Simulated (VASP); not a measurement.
Here is a VASP 6.6.1 calculation.

Contents of INCAR:

```
SYSTEM = Al2Cu
  ALGO = Fast
  EDIFF = 1E-7
  ENCUT = 520
  GGA = PS
  ISIF = 2
  ISMEAR = 0
  LASPH = .True.
  LCHARG = .True.
  LELF = .True.
  LREAL = .False.
  LVHAR = .True.
  LWAVE = .False.
  NBANDS = 16
  NELM = 60
  PREC = Accurate
  SIGMA = 0.15
```

KPOINTS

```
k-points
0
Gamma
  16 16 16
  0 0 0
```

POSCAR

```
Al2Cu
1.0
   -2.0246315513      2.0246315513      3.0777396797
    2.0246315513     -2.0246315513      3.0777396797
    2.0246315513      2.0246315513     -3.0777396797
Al Cu
2 1
Direct
    0.7500000000      0.2500000000      0.5000000000
    0.2500000000      0.7500000000      0.5000000000
    0.5000000000      0.5000000000      0.0000000000
```

Potentials or basis: VASP PAW PBE potentials, release 64 (Al, Cu).

Launch:

```bash
$ cat potpaw_PBE.64/Al/POTCAR potpaw_PBE.64/Cu/POTCAR > POTCAR
$ mpirun -np 1 vasp_std > vasp.out
```

(1) Estimate the band gap on the k mesh.

(2) Estimate the pressure.

Results:

(1) zero (an odd number of electrons rules out a gap without spin polarisation).

(2) -5.8 GPa.

Caveat: the cell differs from its parent crystal (strain +0.0750 x Voigt [0, 0, 1, 0, 0, 0]); the stress differs along the axes, from -9 to -4 GPa; the PAW data sets were made with another functional, which shifts forces and pressure a little.

The PBEsol single point behind this (3 atoms in its input) took 2.8 min on one MPI rank of Intel Xeon Platinum 8488C (Sapphire Rapids). The host was shared with other jobs.
